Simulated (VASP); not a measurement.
Crystal: B6N.

```
B N
1.0
     4.30058    0.00000    0.00000
    -2.15029    3.72441    0.00000
     0.00000    0.00000    3.98530
B N
6 1
Direct
  0.66886 0.66886 0.26073
  0.00000 0.66886 0.73927
  0.66886 0.00000 0.73927
  0.33114 0.33114 0.73927
  0.00000 0.33114 0.26073
  0.33114 0.00000 0.26073
  0.00000 0.00000 0.00000
```

The cell was generated, and may not be a known phase.

| Property | Result |
| --- | --- |
| Program | VASP 6.6.1 |
| Task | relaxation of cell and atoms |
| Functional | PBE |
| Potentials or basis | VASP PAW PBE potentials, release 64 (B, N) |
| Cutoff | 600 eV |
| k mesh | 4 × 4 × 4 |
| Occupations | gaussian, width 0.2 eV |
| Spin | no spin polarisation |

At the start: pressure -36.9 GPa; volume 9.12 Å³/atom.

Where does the relaxation end?

Over 18 steps the energy falls by 795.1 meV/atom and the volume is 6.32 Å³/atom (-30.7 %); space group P-31m (No. 162, to 0.1 Å) before and after.

Step by step:
| step | energy change (eV) | largest force (eV/Å) | pressure (GPa) | volume (Å³) |
| --- | --- | --- | --- | --- |
| 1 | 0.0000 | 1.4234 | -36.90 | 63.83 |
| 2 | -3.7419 | 2.4164 | -4.57 | 46.32 |
| 3 | -3.8685 | 2.4455 | 10.86 | 43.45 |
| 4 | -4.2098 | 1.9578 | 31.40 | 41.17 |
| 5 | -4.5647 | 0.4028 | 18.54 | 42.02 |
| 6 | -4.9291 | 0.6221 | -6.24 | 46.01 |
| 7 | -4.9305 | 0.6310 | -7.90 | 46.36 |
| 8 | -5.2340 | 0.3772 | -7.62 | 46.40 |
| 9 | -5.2535 | 0.9583 | -2.48 | 46.23 |
| 10 | -5.3465 | 0.4635 | -5.72 | 46.35 |
| 11 | -5.4295 | 0.3670 | 0.89 | 44.58 |
| 12 | -5.4298 | 0.3931 | 1.37 | 44.47 |
| 13 | -5.4848 | 0.3660 | 0.64 | 44.22 |
| 14 | -5.4980 | 0.3897 | 0.55 | 44.10 |
| 15 | -5.5138 | 0.4880 | 0.62 | 43.85 |
| 16 | -5.5564 | 0.1673 | 1.35 | 43.83 |
| 17 | -5.5627 | 0.0318 | 2.09 | 43.81 |
| 18 | -5.5656 | 0.0280 | -0.47 | 44.26 |

Final structure:
```
B N
1.0
     3.53640    0.00000    0.00000
    -1.76820    3.06261    0.00000
     0.00000    0.00000    4.08690
B N
6 1
Cartesian
  1.1266 1.9514 1.2737
  -1.1266 1.9514 2.8132
  2.2533 0.0000 2.8132
  0.6416 1.1112 2.8132
  2.8948 1.1112 1.2737
  1.2831 0.0000 1.2737
  0.0000 0.0000 0.0000
```

Caveat: the k points lie up to 0.51 Å⁻¹ apart in the final cell, too coarse for converged energies and pressures of a metal; the volume moved by over 15 % at a fixed basis, so the end points are rough; an odd number of electrons without spin polarisation forces a metal; a magnetic or distorted state may lie lower.

Cost: the PBE cell relaxation behind this (7 atoms in its input) took 3.7 min of wall time on one MPI rank of Intel Xeon 8481C. The command was `mpirun -np 1 vasp_std > vasp.out`. The host was shared with other jobs.
